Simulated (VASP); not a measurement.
# SnO2 (P4_2/mnm) in VASP: settings compared, part 2 of 2

VASP 6.6.1. Earlier steps stand in the parts before.

## 3. Single point, r2SCAN

POSCAR reads:

```
SnO2
1.0
    4.7605737245      0.0000000000      0.0000000000
    0.0000000000      4.7605737245      0.0000000000
    0.0000000000      0.0000000000      3.2000802711
Sn O
2 4
Direct
    0.0000000000      0.0000000000      0.0000000000
    0.5000000000      0.5000000000      0.5000000000
    0.3058781125      0.3058781125      0.0000000000
    0.1941218875      0.8058781125      0.5000000000
    0.8058781125      0.1941218875      0.5000000000
    0.6941218875      0.6941218875      0.0000000000
```

INCAR.step1 reads:

```
  ALGO = Normal
  EDIFF = 1E-5
  ENCUT = 660
  GGA = PE
  GGA_COMPAT = False
  ISMEAR = 0
  LASPH = True
  LCHARG = False
  LREAL = False
  LWAVE = True
  NBANDS = 35
  NELM = 120
  PREC = Accurate
  SIGMA = 0.01
```

INCAR.step2 reads:

```
  ALGO = Normal
  EDIFF = 1E-6
  ENCUT = 660
  GGA_COMPAT = False
  ISIF = 2
  ISMEAR = 0
  ISTART = 1
  LASPH = True
  LCHARG = True
  LELF = True
  LMIXTAU = True
  LREAL = False
  LVHAR = True
  LWAVE = False
  METAGGA = R2SCAN
  NBANDS = 35
  NELM = 120
  PREC = Accurate
  SIGMA = 0.01
```

KPOINTS reads:

```
k-points
0
Gamma
  2 2 4
```

Potentials or basis: VASP PAW PBE potentials, release 64 (Sn_d, O).

Launch:

```
$ cat potpaw_PBE.64/Sn_d/POTCAR potpaw_PBE.64/O/POTCAR > POTCAR
$ cp INCAR.step1 INCAR
$ mpirun -np 1 vasp_std > vasp.out
$ cp INCAR.step2 INCAR
$ mpirun -np 1 vasp_std > vasp.out
```

OUTCAR:

```text
EDIFF = 1E-6
   ENCUT = 660
   ISIF = 2
   ISMEAR = 0
   ISTART = 1
   LASPH = True
   LREAL = False
   METAGGA = R2SCAN
   NELM = 120
   PREC = Accurate

 ion  position               nearest neighbor table
   1  0.000  0.000  0.000-   3 2.06   6 2.06   5 2.07   4 2.07   4 2.07   5 2.07   2 3.73   2 3.73
                             2 3.73   2 3.73   2 3.73   2 3.73   2 3.73   2 3.73
   2  0.500  0.500  0.500-   4 2.06   5 2.06   3 2.07   6 2.07   3 2.07   6 2.07   1 3.73   1 3.73
                             1 3.73   1 3.73   1 3.73   1 3.73   1 3.73   1 3.73
   3  0.306  0.306  0.000-   1 2.06   2 2.07   2 2.07
   4  0.194  0.806  0.500-   2 2.06   1 2.07   1 2.07
   5  0.806  0.194  0.500-   2 2.06   1 2.07   1 2.07
   6  0.694  0.694  0.000-   1 2.06   2 2.07   2 2.07

  LATTYP: Found a simple tetragonal cell.
 ALAT       =     4.7605737245
 C/A-ratio  =     0.6722047502

  Lattice vectors:

 A1 = (   4.7605737245,   0.0000000000,   0.0000000000)
 A2 = (   0.0000000000,   4.7605737245,   0.0000000000)
 A3 = (   0.0000000000,   0.0000000000,   3.2000802711)

Analysis of symmetry for initial positions (statically):
=====================================================================
 Subroutine PRICEL returns:
 Original cell was already a primitive cell.

 Routine SETGRP: Setting up the symmetry group for a
 simple tetragonal supercell.

 Subroutine GETGRP returns: Found 16 space group operations
 (whereof  8 operations were pure point group operations)
 out of a pool of 16 trial point group operations.

The static configuration has the point symmetry D_2h.
 The point group associated with its full space group is D_4h.

Analysis of symmetry for dynamics (positions and initial velocities):
=====================================================================
 Subroutine PRICEL returns:
 Original cell was already a primitive cell.

[... 121 lines left out ...]
  volume/ion in A,a.u.               =      12.09        81.57
  Fermi-wavevector in a.u.,A,eV,Ry     =   1.465265  2.768949 29.211722  2.147001
  Thomas-Fermi vector in A             =   2.581142
   LORBIT       =      0    0 simple, 1 ext, 2 COOP (PROOUT), +10 PAW based schemes
   METAGGA = R2SCAN    functional components
   LHFCALC =     F    Hartree Fock is set to
   AEXX    =    0.0000 exact exchange contribution
   IVDW    =     0    specifies the selected vdW correction
   LEPSILON=     F    determine dielectric tensor
   LRPA    =     F    only Hartree local field effects (RPA)
 non-spin polarized calculation
 Gauss-broadening in eV      SIGMA  =   0.01
  energy-cutoff  :      660.00
  volume of cell :       72.52
 maximum number of plane-waves:      2828
 NGX is ok and might be reduce to    40
   NGX = 19   NGY = 19   NGZ = 13

 number of electron      52.0000006 magnetization

 Free energy of the ion-electron system (eV)
  ---------------------------------------------------
  ext. energy  EPLUGINS =         0.00000000
  ---------------------------------------------------
  free energy    TOTEN  =       -84.62085544 eV

  energy without entropy =      -84.62085544  energy(sigma->0) =      -84.62085544

 E-fermi :   5.6288     XC(G=0): -11.9663

 val. band max:        5.5620023312   @ k =   0.0000   0.0000   0.0000
 cond. band min:       7.3529418250   @ k =   0.0000   0.0000   0.0000
 fundamental gap:      1.7909394937
 Fermi energy:         5.6288111258

 k-point     1 :       0.0000    0.0000    0.0000
  band No.  band energies     occupation
      1     -16.1840      2.00000
      2     -15.2724      2.00000
      3     -14.9746      2.00000
      4     -14.9746      2.00000
      5     -14.9534      2.00000
      6     -14.9131      2.00000
[... 331 lines left out ...]
     34      17.6189      0.00000
     35      19.5211      0.00000

------------------------ aborting loop because EDIFF is reached ----------------------------------------

  FORCE on cell =-STRESS in cart. coord.  units (eV):
  Direction    XX          YY          ZZ          XY          YZ          ZX
  --------------------------------------------------------------------------------------
  -------------------------------------------------------------------------------------
  Total        0.2399144      0.2399144      0.4186001     -0.0000000      0.0000000      0.0000000
  in kB        5.3001405      5.3001405      9.2476309     -0.0000000      0.0000000      0.0000000
  external PRESSURE =       6.6159706 kB  Pullay stress =       0.0000000 kB

 VOLUME and BASIS-vectors are now :
 -----------------------------------------------------------------------------
  energy-cutoff  :      660.00
  volume of cell :       72.52
      direct lattice vectors                 reciprocal lattice vectors
     4.760573725  0.000000000  0.000000000     0.210058715  0.000000000  0.000000000
     0.000000000  4.760573725  0.000000000     0.000000000  0.210058715  0.000000000
     0.000000000  0.000000000  3.200080271     0.000000000  0.000000000  0.312492161

 POSITION                                       TOTAL-FORCE (eV/Angst)
 -----------------------------------------------------------------------------------
      0.00000      0.00000      0.00000         0.000000     -0.000000      0.000000
      2.38029      2.38029      1.60004         0.000000     -0.000000      0.000000
      1.45616      1.45616      0.00000        -0.002939     -0.002939     -0.000000
      0.92413      3.83644      1.60004         0.002939     -0.002939      0.000000
      3.83644      0.92413      1.60004        -0.002939      0.002939      0.000000
      3.30442      3.30442      0.00000         0.002939      0.002939      0.000000
 -----------------------------------------------------------------------------------
    total drift:                               -0.000000      0.000000     -0.000000

  FREE ENERGIE OF THE ION-ELECTRON SYSTEM (eV)
  ---------------------------------------------------
  free  energy   TOTEN  =       -84.6208554364 eV

  energy  without entropy=      -84.6208554364  energy(sigma->0) =      -84.62085544
```

Wall time 1.7 min (1 thread of Intel Xeon 8259CL, shared host); peak memory 0.22 GiB.

What came out:

```yaml
Free_energy: -84.6209 eV
Pressure: 0.7 GPa
Largest_force: 0.004 eV/Å
Band_gap_on_the_k_mesh: 1.79 eV
```

Forces on the atoms (eV/Å):
```
Sn   0.000  0.000  0.000
Sn   0.000  0.000  0.000
O   -0.003 -0.003  0.000
O    0.003 -0.003  0.000
O   -0.003  0.003  0.000
O    0.003  0.003  0.000
```

Stress tensor (GPa, compression positive):
```
0.53 0.00 0.00
0.00 0.53 0.00
0.00 0.00 0.92
```

Caveat: the k points lie up to 0.66 Å⁻¹ apart; the structure was generated, so it needn't be the stable form of SnO2; the PAW data sets were made with another functional, which shifts forces and pressure a little; spin-orbit coupling is left out, which moves the levels of the heavy elements.

## 4. Single point, LDA

INCAR reads:

```
SYSTEM = SnO2
  ALGO = Normal
  EDIFF = 1E-6
  ENCUT = 600
  GGA = CA
  GGA_COMPAT = .False.
  ISIF = 2
  ISMEAR = 0
  LASPH = .True.
  LCHARG = .True.
  LELF = .True.
  LREAL = .False.
  LVHAR = .True.
  LWAVE = .False.
  NBANDS = 35
  NELM = 120
  PREC = Accurate
  SIGMA = 0.01
```

KPOINTS reads:

```
k-points
0
Gamma
  4 4 4
  0 0 0
```

POSCAR is that of step 3.

Potentials or basis: VASP PAW LDA potentials, release 64 (Sn_d, O).

Launch:

```
$ cat potpaw_LDA.64/Sn_d/POTCAR potpaw_LDA.64/O/POTCAR > POTCAR
$ mpirun -np 1 vasp_std > vasp.out
```

Run time: 43 s. Hardware: 1 thread of Intel Xeon 8259CL, shared host; peak memory 0.19 GiB.

The run converged. Its results:

- Free energy: -42.2731 eV
- Pressure: -3.0 GPa
- Largest force: 0.054 eV/Å
- Band gap on the k mesh: 0.98 eV

Forces in eV/Å, atoms in the order of the input:
```
Sn   0.000  0.000  0.000
Sn   0.000  0.000  0.000
O    0.038  0.038  0.000
O   -0.038  0.038  0.000
O    0.038 -0.038  0.000
O   -0.038 -0.038  0.000
```

Stress tensor (GPa, compression positive):
```
-3.23  0.00  0.00
 0.00 -3.23  0.00
 0.00  0.00 -2.68
```

Levels at points of the mesh, in eV from the valence-band top:
| k point | band 23 | band 24 | band 25 | band 26 | band 27 | band 28 | band 29 | band 30 |
| --- | --- | --- | --- | --- | --- | --- | --- | --- |
| (0.00, 0.00, 0.00) | -1.28 | -0.80 | -0.80 | 0.00 | 0.98 | 5.84 | 6.00 | 6.00 |
| (0.50, 0.00, 0.00) | -1.24 | -1.24 | -0.65 | -0.65 | 4.15 | 4.15 | 6.76 | 6.76 |
| (0.50, 0.50, 0.00) | -1.36 | -1.36 | -0.91 | -0.91 | 4.55 | 4.55 | 7.21 | 7.21 |
| (0.00, 0.00, 0.50) | -1.68 | -1.68 | -1.26 | -1.26 | 5.85 | 5.85 | 9.38 | 9.38 |
| (0.50, 0.00, 0.50) | -1.11 | -1.11 | -0.75 | -0.75 | 6.12 | 6.12 | 7.71 | 7.71 |
| (0.50, 0.50, 0.50) | -0.98 | -0.98 | -0.84 | -0.84 | 4.52 | 4.52 | 8.55 | 8.55 |

Caveat: the k points lie up to 0.49 Å⁻¹ apart; the structure was generated, so it needn't be the stable form of SnO2; spin-orbit coupling is left out, which moves the levels of the heavy elements.

## 5. Single point, PBE

INCAR reads:

```
PREC = Accurate
ENCUT = 600
EDIFF = 1E-6
ISMEAR = 0
SIGMA = 0.01
LREAL = F
LASPH = T
NELM = 120
ALGO = Normal
ISIF = 2
LWAVE = F
LCHARG = F
GGA = PE
NBANDS = 35
GGA_COMPAT = F
```

KPOINTS reads:

```
Automatic mesh
0
Gamma
  4 4 6
```

POSCAR is that of step 4.

Potentials or basis: VASP PAW PBE potentials, release 64 (Sn_d, O).

Launch:

```
$ cat potpaw_PBE.64/Sn_d/POTCAR potpaw_PBE.64/O/POTCAR > POTCAR
$ mpirun -np 1 vasp_std > vasp.out
```

Wall time 50 s (1 thread of Intel Xeon 8259CL, shared host); peak memory 0.23 GiB.

Results (log left out):

```
Free energy            : -37.2370 eV
Pressure               : 8.2 GPa
Largest force          : 0.046 eV/Å
Band gap on the k mesh : 1.09 eV
```

Forces in eV/Å, atoms in the order of the input:
```
Sn   0.000  0.000  0.000
Sn   0.000  0.000  0.000
O   -0.032 -0.032  0.000
O    0.032 -0.032  0.000
O   -0.032  0.032  0.000
O    0.032  0.032  0.000
```

Stress tensor (GPa, compression positive):
```
7.51 0.00 0.00
0.00 7.51 0.00
0.00 0.00 9.47
```

Levels at points of the mesh, in eV from the valence-band top:
```
           k point  band 24  band 25  band 26  band 27  band 28  band 29
(0.00, 0.00, 0.00)    -0.77    -0.77     0.00     1.09     6.07     6.26
(0.50, 0.00, 0.00)    -1.20    -0.63    -0.63     4.29     4.29     7.03
(0.50, 0.50, 0.00)    -1.32    -0.89    -0.89     4.71     4.71     7.44
(0.00, 0.00, 0.50)    -1.63    -1.24    -1.24     6.03     6.03     9.65
(0.50, 0.00, 0.50)    -1.08    -0.72    -0.72     6.30     6.30     7.94
(0.50, 0.50, 0.50)    -0.95    -0.82    -0.82     4.71     4.71     8.85
```

Caveat: the cell stands under pressure; the structure was generated, so it needn't be the stable form of SnO2; spin-orbit coupling is left out, which moves the levels of the heavy elements.

## 6. Summary

```csv
level,potentials or basis,k mesh,cutoff (eV),gap on the mesh (eV),pressure (GPa),largest force (eV/Å)
PBE,"VASP PAW PBE potentials, release 64 (Sn_d, O)",2 × 2 × 4,600,1.08,7.9,0.02
r2SCAN,"VASP PAW PBE potentials, release 64 (Sn_d, O)",2 × 2 × 4,660,1.79,0.7,-
LDA,"VASP PAW LDA potentials, release 64 (Sn_d, O)",4 × 4 × 4,600,0.98,-3.0,0.05
PBE,"VASP PAW PBE potentials, release 64 (Sn_d, O)",4 × 4 × 6,600,1.09,8.2,0.05
```

Alike in all rows: task single point; no spin polarisation; cell as given; smearing gaussian 0.01 eV.

Caveats: some runs use coarse meshes; the structure was generated, so it needn't be the stable form of SnO2; spin-orbit coupling is left out, which moves the levels of the heavy elements; the PAW data sets were made with another functional, which shifts forces and pressure a little (at least some runs); the cell stands under pressure (at least some runs).

Absolute energies hang on the potentials; compare differences alone.
